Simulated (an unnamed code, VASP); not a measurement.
One calculation of Sb, two programs

```xyz
4
Lattice="5.0369 0.0000 0.0000 -2.5184 4.3621 0.0000 0.0000 0.0000 6.0695" Properties=species:S:1:pos:R:3 pbc="T T T"
Sb    0.0000    0.0000    1.5174
Sb    0.0000    0.0000    4.5521
Sb    0.0000    2.9080    4.5521
Sb    2.5184    1.4540    1.5174
```

Alike in both runs: functional PBEsol; k mesh 6 × 6 × 4; occupations gaussian, width 0.1 eV; no spin polarisation.

The unnamed code relaxed the structure, and its values are those at the end. VASP's run is a single point on that final structure, the one shown.

```csv
,VASP,unnamed code
version,VASP 6.6.1,unnamed code
potentials or method,"VASP PAW PBE potentials, release 64 (Sb)","scalar-relativistic, plane waves, PAW"
plane-wave cutoff (eV),500,420
valence electrons in the cell,20,60
```

```csv
,VASP,unnamed code,unnamed code less VASP
gap on the k mesh at the Fermi level (eV),none,none,-
pressure (GPa),0.2,0.0,-0.12
```

VASP's potentials were made for PBE, not for PBEsol. A gap of «none» marks a metal or a gap that the smearing closes. The functional is the same, so the differences come from potentials, cutoffs and numerics. VASP's potentials hold 20 valence electrons a cell and the unnamed code's 60, so a difference there can come from the potentials and not from the codes.

Neither program's run includes spin-orbit coupling.
